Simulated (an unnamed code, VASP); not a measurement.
# TePtSe in VASP and in the unnamed code

File POSCAR:

```
TePtSe
1.0
    3.9650926632      0.0000000000      0.0000000000
   -1.9825463316      3.4338709746      0.0000000000
    0.0000000000      0.0000000000     18.7144000000
Pt Se Te
1 1 1
Direct
    0.0000000000      0.0000000000      0.5029339264
    0.3333333333      0.6666666667      0.5725219342
    0.6666666667      0.3333333333      0.4274780658
```

File INCAR.step1:

```
ALGO = Normal ; DIPOL = 0.5 0.5 0.501
EDIFF = 1E-5 ; ENCUT = 440
GGA = PE ; GGA_COMPAT = F
IDIPOL = 3 ; ISMEAR = -1
LASPH = T ; LCHARG = F
LDIPOL = T ; LREAL = F
LWAVE = T ; NBANDS = 18
NELM = 120 ; NELMDL = -8
PREC = Accurate ; SIGMA = 0.02
```

INCAR.step2

```
ALGO = Normal ; DIPOL = 0.5 0.5 0.501
EDIFF = 1E-6 ; ENCUT = 440
GGA_COMPAT = F ; IDIPOL = 3
ISIF = 2 ; ISMEAR = -1
ISTART = 1 ; LASPH = T
LCHARG = F ; LDIPOL = T
LMIXTAU = T ; LREAL = F
LWAVE = F ; METAGGA = R2SCAN
NBANDS = 18 ; NELM = 120
PREC = Accurate ; SIGMA = 0.02
```

Contents of KPOINTS:

```
k-points
0
Gamma
  9 9 1
```

Input for the unnamed code:

```yaml
crystal:
  lattice:
    - [3.9650926632, 0.0, 0.0]
    - [-1.9825463316, 3.4338709746, 0.0]
    - [0.0, 0.0, 18.7144]
  atoms:
    - { symbol: Pt, position: [0.0, 0.0, 0.5029339264] }
    - { symbol: Se, position: [0.3333333333, 0.6666666667, 0.5725219342] }
    - { symbol: Te, position: [0.6666666667, 0.3333333333, 0.4274780658] }
kpoints:
  mp_grid: { grid: [9, 9, 1] }
  band_path:
    path:
      - [0.0, 0.0, 0.0]
      - [0.5, 0.0, 0.0]
      - [0.3333333333, 0.3333333333, 0.0]
      - [0.0, 0.0, 0.0]
      - [0.0, 0.0, 0.5]
      - [0.5, 0.0, 0.5]
      - [0.3333333333, 0.3333333333, 0.5]
      - [0.0, 0.0, 0.5]
      - [0.5, 0.0, 0.5]
    npoints: 8
scf:
  occupations: { method: fermi_dirac, width: 0.02 }
hamiltonian:
  xc: r2scan
  pseudopotentials: { kind: paw }
output:
  forces: true
  stress: true
  eigenvalues: true
efield:
  axis: 3
  amplitude: 0
  dipole_correction: true
```

Change from the starting cell: plane stretched by 1.03, PAW files.

Alike in both runs: task single point; functional r2SCAN; k mesh 9 × 9 × 1; occupations fermi-dirac, width 0.02 eV; no spin polarisation.

```csv
,VASP,unnamed code
version,VASP 6.6.1,unnamed code
potentials or method,"VASP PAW PBE potentials, release 64 (Pt, Se, Te)","PAW with the unnamed code's default frozen-core files, scalar-relativistic"
plane-wave cutoff (eV),440,500
valence electrons in the cell,22,50
```

VASP gave:

```
gap on the k mesh at the Fermi level (eV) : 1.20
rms of the force components (eV/Å)        : 0.300
```

Question: What did the unnamed code give for the same quantities?

Answer: gap on the k mesh at the Fermi level (eV): 1.21; rms of the force components (eV/Å): 0.297.

VASP's potentials were made for PBE, not for r2SCAN. Atom by atom the forces differ by 0.003 eV/Å (rms over components). VASP's potentials hold 22 valence electrons a cell and the unnamed code's 50, so a difference there can come from the potentials and not from the codes.

Neither program's run includes spin-orbit coupling.

Run times:

- unnamed code: 64 s of wall time on 1 thread of an Arm Neoverse V1, started by `dft run input.yaml --threads 1 --pin off --max-ram 3584MiB --backend cpu --events-out ev --progress --plain --runs-dir out`.

Each run was timed once on a host shared with other jobs, which can slow it. A run may also have computed things that aren't shown. The unnamed code was a development build.
